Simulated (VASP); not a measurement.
# Ta3N (P-3m1) in VASP: notebook

Ta3N is run at these levels: PBEsol; tasks: single point.

All numbers are computed with VASP 6.6.1; they aren't measurements. Logs are shortened: lines on timing, memory, paths and dates and some standing lists are left out, and cuts for length are marked.

### Step 1. The cell of the first run

The structure is trigonal, space group P-3m1 (No. 164). The conventional cell has a = 3.241 Å, b = 3.241 Å, c = 6.854 Å, α = 90.00°, β = 90.00°, γ = 120.00°. Within 3.8 Å of Ta (site symmetry -3m) lie 12 Ta at 2.92 to 3.24 Å and 2 N at 3.43 Å. Within 3.1 Å of Ta (site symmetry 3m) lie 3 N at 2.21 Å and 6 Ta at 2.92 to 3.02 Å. N (site symmetry -3m) has 6 Ta at 2.21 Å within 2.9 Å.

### Step 2. Single point, PBEsol (strain +0.080 along x and y, -0.080 along z)

INCAR

```
SYSTEM = Ta3N
PREC = Accurate
ENCUT = 520
EDIFF = 1E-7
ISMEAR = 0
SIGMA = 0.15
LREAL = .FALSE.
LASPH = .TRUE.
NELM = 100
ALGO = Normal
ISIF = 2
LWAVE = .FALSE.
LCHARG = .FALSE.
GGA = PS
NBANDS = 27
```

KPOINTS

```
Automatic mesh
0
G
  18 18 8
  0 0 0
```

POSCAR

```
Ta3N
1.0
    3.2405449511      0.0000000000      0.0000000000
   -1.6202724756      2.8063942498      0.0000000000
    0.0000000000      0.0000000000      6.8539311078
Ta N
3 1
Direct
    0.0000000000      0.0000000000      0.5000000000
    0.3333333333      0.6666666667      0.1725859884
    0.6666666667      0.3333333333      0.8274140116
    0.0000000000      0.0000000000      0.0000000000
```

Potentials or basis: VASP PAW PBE potentials, release 64 (Ta_pv, N).

Started as:

```sh
cat potpaw_PBE.64/Ta_pv/POTCAR potpaw_PBE.64/N/POTCAR > POTCAR
mpirun -np 1 vasp_std > vasp.out
```

OUTCAR:

```text
SYSTEM = Ta3N
   PREC = Accurate
   ENCUT = 520
   EDIFF = 1E-7
   ISMEAR = 0
   LREAL = .FALSE.
   LASPH = .TRUE.
   NELM = 100
   ISIF = 2
   GGA = PS

 ion  position               nearest neighbor table
   1  0.000  0.000  0.500-   2 2.92   3 2.92   3 2.92   2 2.92   3 2.92   2 2.92
   2  0.333  0.667  0.173-   4 2.21   4 2.21   4 2.21   1 2.92   1 2.92   1 2.92   3 3.02   3 3.02
                             3 3.02
   3  0.667  0.333  0.827-   4 2.21   4 2.21   4 2.21   1 2.92   1 2.92   1 2.92   2 3.02   2 3.02
                             2 3.02
   4  0.000  0.000  0.000-   2 2.21   3 2.21   3 2.21   2 2.21   3 2.21   2 2.21

  LATTYP: Found a hexagonal cell.
 ALAT       =     3.2405449511
 C/A-ratio  =     2.1150550945

  Lattice vectors:

 A1 = (   3.2405449511,   0.0000000000,   0.0000000000)
 A2 = (  -1.6202724756,   2.8063942498,   0.0000000000)
 A3 = (   0.0000000000,   0.0000000000,   6.8539311078)

Analysis of symmetry for initial positions (statically):
=====================================================================
 Subroutine PRICEL returns:
 Original cell was already a primitive cell.

 Routine SETGRP: Setting up the symmetry group for a
 hexagonal supercell.

 Subroutine GETGRP returns: Found 12 space group operations
 (whereof 12 operations were pure point group operations)
 out of a pool of 24 trial point group operations.

The static configuration has the point symmetry D_3d.

Analysis of symmetry for dynamics (positions and initial velocities):
=====================================================================
 Subroutine PRICEL returns:
 Original cell was already a primitive cell.

 Routine SETGRP: Setting up the symmetry group for a
 hexagonal supercell.

 Subroutine GETGRP returns: Found 12 space group operations
 (whereof 12 operations were pure point group operations)
 out of a pool of 24 trial point group operations.

The dynamic configuration has the point symmetry D_3d.

 Subroutine INISYM returns: Found 12 space group operations
 (whereof 12 operations are pure point group operations),
 and found     1 'primitive' translations

----------------------------------------------------------------------------------------

                                     Primitive cell

  volume of cell :      62.3313

  direct lattice vectors                    reciprocal lattice vectors
     3.240544951  0.000000000  0.000000000     0.308590072  0.178164561  0.000000000
    -1.620272476  2.806394250  0.000000000     0.000000000  0.356329122  0.000000000
     0.000000000  0.000000000  6.853931108     0.000000000  0.000000000  0.145901671

  length of vectors
     3.240544951  3.240544951  6.853931108     0.356329122  0.356329122  0.145901671

  position of ions in fractional coordinates (direct lattice)
     0.000000000  0.000000000  0.500000000
     0.333333333  0.666666667  0.172585988
     0.666666667  0.333333333  0.827414012
     0.000000000  0.000000000  0.000000000

  ion indices of the primitive-cell ions
   primitive index   ion index
                 1           1
                 2           2
                 3           3
                 4           4

----------------------------------------------------------------------------------------

 KPOINTS: Automatic mesh

Automatic generation of k-mesh.
 Grid dimensions read from file:
 generate k-points for:   18   18    8

 Generating k-lattice:

  Cartesian coordinates                     Fractional coordinates (reciprocal lattice)
     0.017143893  0.009898031  0.000000000     0.055555556  0.000000000  0.000000000
     0.000000000  0.019796062  0.000000000     0.000000000  0.055555556  0.000000000
     0.000000000  0.000000000  0.018237709     0.000000000  0.000000000  0.125000000

  Length of vectors
     0.019796062  0.019796062  0.018237709

  Shift w.r.t. Gamma in fractional coordinates (k-lattice)
     0.000000000  0.000000000  0.000000000

 Subroutine IBZKPT returns following result:
 ===========================================

 Found    266 irreducible k-points:

 Following reciprocal coordinates:
            Coordinates               Weight
  0.000000  0.000000  0.000000      1.000000
  0.055556 -0.000000  0.000000      6.000000
  0.111111 -0.000000  0.000000      6.000000
  0.166667 -0.000000  0.000000      6.000000
  0.222222 -0.000000  0.000000      6.000000
  0.277778 -0.000000  0.000000      6.000000
[... 16 lines left out ...]
  0.333333  0.111111  0.000000     12.000000
  0.388889  0.111111  0.000000     12.000000
 [... further k-points ...]
   k-points           NKPTS =    266   k-points in BZ     NKDIM =    266   number of bands    NBANDS=     27
   number of dos      NEDOS =    301   number of ions     NIONS =      4
   total plane-waves  NPLWV =  31104
   dimension x,y,z NGX =    24 NGY =   24 NGZ =   54
   dimension x,y,z NGXF=    48 NGYF=   48 NGZF=  108
   ions per type =               3   1
   NGX,Y,Z   is equivalent  to a cutoff of  12.31, 12.31, 13.10 a.u.
   NGXF,Y,Z  is equivalent  to a cutoff of  24.62, 24.62, 26.20 a.u.
 SYSTEM =  Ta3N
   PREC   = accura    normal or accurate (medium, high low for compatibility)
   ISTART =      0    job   : 0-new  1-cont  2-samecut
   ICHARG =      2    charge: 1-file 2-atom 10-const
   ISPIN  =      1    spin polarized calculation?
   LNONCOLLINEAR =      F non collinear calculations
   LSORBIT =      F    spin-orbit coupling
   LASPH  =      T    aspherical Exc in radial PAW
   ENCUT  =  520.0 eV  38.22 Ry    6.18 a.u.   6.03  6.03 12.74*2*pi/ulx,y,z
   NELM   =    100;   NELMIN=  2; NELMDL= -5     # of ELM steps
   EDIFF  = 0.1E-06   stopping-criterion for ELM
   LREAL  =      F    real-space projection
   EDIFFG = 0.1E-05   stopping-criterion for IOM
   NSW    =      0    number of steps for IOM
   IBRION =     -1    ionic relax: 0-MD 1-quasi-New 2-CG
   NFREE  =      0    steps in history (QN), initial steepest desc. (CG)
   ISIF   =      2    stress and relaxation
   ISYM   =      2    0-nonsym 1-usesym 2-fastsym
   POTIM  = 0.5000    time-step for ionic-motion
   TEBEG  =    0.0;   TEEND  =   0.0 temperature during run
   PSTRESS=    0.0 pullay stress
   NELECT =      38.0000    total number of electrons
   NUPDOWN=      -1.0000    fix difference up-down
   EMIN   =  10.00;   EMAX   =-10.00  energy-range for DOS
   EFERMI =   0.00;   METHOD = LEGACY
   ISMEAR =     0;   SIGMA  =   0.15  broadening in eV -4-tet -1-fermi 0-gaus
   EFERMI_NEDOS =   21; number of points for ismear=-14 and -15
   IALGO  =     38    algorithm
   IMIX   =      4    mixing-type and parameters
     AMIX     =   0.40;   BMIX     =  1.00
     AMIX_MAG =   1.60;   BMIX_MAG =  1.00
  volume/ion in A,a.u.               =      15.58       105.16
  Fermi-wavevector in a.u.,A,eV,Ry     =   1.388142  2.623208 26.217584  1.926938
  Thomas-Fermi vector in A             =   2.512296
   LORBIT       =      0    0 simple, 1 ext, 2 COOP (PROOUT), +10 PAW based schemes
   GGA     = PS    functional components
   LHFCALC =     F    Hartree Fock is set to
   AEXX    =    0.0000 exact exchange contribution
   IVDW    =     0    specifies the selected vdW correction
   LEPSILON=     F    determine dielectric tensor
   LRPA    =     F    only Hartree local field effects (RPA)
 non-spin polarized calculation
 Gauss-broadening in eV      SIGMA  =   0.15
  energy-cutoff  :      520.00
  volume of cell :       62.33
 maximum number of plane-waves:      1722
   NGX = 13   NGY = 13   NGZ = 25

 number of electron      38.0000007 magnetization

 Free energy of the ion-electron system (eV)
  ---------------------------------------------------
  ext. energy  EPLUGINS =         0.00000000
  ---------------------------------------------------
  free energy    TOTEN  =       -47.82439194 eV

  energy without entropy =      -47.79175169  energy(sigma->0) =      -47.80807182

 E-fermi :   6.0251     XC(G=0): -12.5867

 val. band max:        6.0235077805   @ k =   0.2778   0.2778   0.2500
 cond. band min:       6.0288277413   @ k =   0.3889   0.0556   0.5000
 fundamental gap:      0.0053199608
 Fermi energy:         6.0250606745

 k-point     1 :       0.0000    0.0000    0.0000
  band No.  band energies     occupation
      1     -28.9967      2.00000
      2     -28.6771      2.00000
      3     -28.6471      2.00000
      4     -28.6471      2.00000
      5     -28.5803      2.00000
      6     -28.5803      2.00000
[... 19 lines left out ...]
     26       8.6250      0.00000
     27       9.1113      0.00000

 k-point     2 :       0.0556   -0.0000    0.0000
  band No.  band energies     occupation
      1     -28.9961      2.00000
      2     -28.7075      2.00000
      3     -28.6528      2.00000
      4     -28.6283      2.00000
      5     -28.5868      2.00000
      6     -28.5804      2.00000
[... 19 lines left out ...]
     26       8.7408      0.00000
     27       9.4244      0.00000

 k-point     3 :       0.1111   -0.0000    0.0000
  band No.  band energies     occupation
      1     -28.9952      2.00000
      2     -28.7598      2.00000
      3     -28.6685      2.00000
      4     -28.6240      2.00000
      5     -28.5909      2.00000
      6     -28.5818      2.00000
[... 19 lines left out ...]
     26       9.0883      0.00000
     27       9.8723      0.00000

 k-point     4 :       0.1667   -0.0000    0.0000
  band No.  band energies     occupation
      1     -28.9965      2.00000
      2     -28.8223      2.00000
      3     -28.6905      2.00000
      4     -28.6542      2.00000
      5     -28.5858      2.00000
      6     -28.5761      2.00000
[... 19 lines left out ...]
     26       9.5803      0.00000
     27      10.2436      0.00000
[... 516 lines left out ...]
      4     -28.7309      2.00000
      5     -28.6449      2.00000
      6     -28.5480      2.00000
[... 19 lines left out ...]
     26      10.4325      0.00000
     27      10.8096      0.00000

 k-point    23 :       0.3333    0.1111    0.0000
  band No.  band energies     occupation
      1     -29.0787      2.00000
      2     -29.0371      2.00000
      3     -28.8130      2.00000
      4     -28.7521      2.00000
      5     -28.6539      2.00000
      6     -28.5502      2.00000
[... 19 lines left out ...]
     26      10.5740      0.00000
     27      10.6936      0.00000

 k-point    24 :       0.3889    0.1111    0.0000
  band No.  band energies     occupation
      1     -29.1008      2.00000
      2     -29.0573      2.00000
      3     -28.8238      2.00000
      4     -28.7628      2.00000
      5     -28.6599      2.00000
      6     -28.5529      2.00000
[... 19 lines left out ...]
     26      10.4014      0.00000
     27      10.6150      0.00000

 [... further k-points ...]

------------------------ aborting loop because EDIFF is reached ----------------------------------------

  FORCE on cell =-STRESS in cart. coord.  units (eV):
  Direction    XX          YY          ZZ          XY          YZ          ZX
  --------------------------------------------------------------------------------------
  -------------------------------------------------------------------------------------
  Total       -8.0327367     -8.0327367     -0.9127321      0.0000000     -0.0000000      0.0000000
  in kB     -206.4750821   -206.4750821    -23.4610495      0.0000000     -0.0000000      0.0000000
  external PRESSURE =    -145.4704045 kB  Pullay stress =       0.0000000 kB

 VOLUME and BASIS-vectors are now :
 -----------------------------------------------------------------------------
  energy-cutoff  :      520.00
  volume of cell :       62.33
      direct lattice vectors                 reciprocal lattice vectors
     3.240544951  0.000000000  0.000000000     0.308590072  0.178164561  0.000000000
    -1.620272476  2.806394250  0.000000000     0.000000000  0.356329122  0.000000000
     0.000000000  0.000000000  6.853931108     0.000000000  0.000000000  0.145901671

 POSITION                                       TOTAL-FORCE (eV/Angst)
 -----------------------------------------------------------------------------------
      0.00000      0.00000      3.42697        -0.000000      0.000000      0.000000
     -0.00000      1.87093      1.18289         0.000000      0.000000     -1.084035
      1.62027      0.93546      5.67104         0.000000      0.000000      1.084035
      0.00000      0.00000      0.00000        -0.000000      0.000000      0.000000
 -----------------------------------------------------------------------------------
    total drift:                                0.000000     -0.000000     -0.000000

  FREE ENERGIE OF THE ION-ELECTRON SYSTEM (eV)
  ---------------------------------------------------
  free  energy   TOTEN  =       -47.8243919406 eV

  energy  without entropy=      -47.7917516900  energy(sigma->0) =      -47.80807182
```

It took 2.7 min on 1 thread of Intel Xeon 6975P-C (Granite Rapids), shared host; peak memory 0.46 GiB.

Results:

```
Free energy            : -47.8244 eV
Pressure               : -14.5 GPa
Largest force          : 1.084 eV/Å
Band gap on the k mesh : zero (bands 19 and 20 overlap by 0.73 eV)
```

Forces on the atoms (eV/Å):
```
Ta   0.000  0.000  0.000
Ta   0.000  0.000 -1.084
Ta   0.000  0.000  1.084
N    0.000  0.000  0.000
```

Stress tensor (GPa, compression positive):
```
-20.65   0.00   0.00
  0.00 -20.65   0.00
  0.00   0.00  -2.35
```

Caveat: the cell differs from its parent crystal (strain +0.080 along x and y, -0.080 along z); the stress differs along the axes, from -21 to -2 GPa; the PAW data sets were made with another functional, which shifts forces and pressure a little; spin-orbit coupling is left out, which moves the levels of the heavy elements.

(Continued in part 2 of 2.)
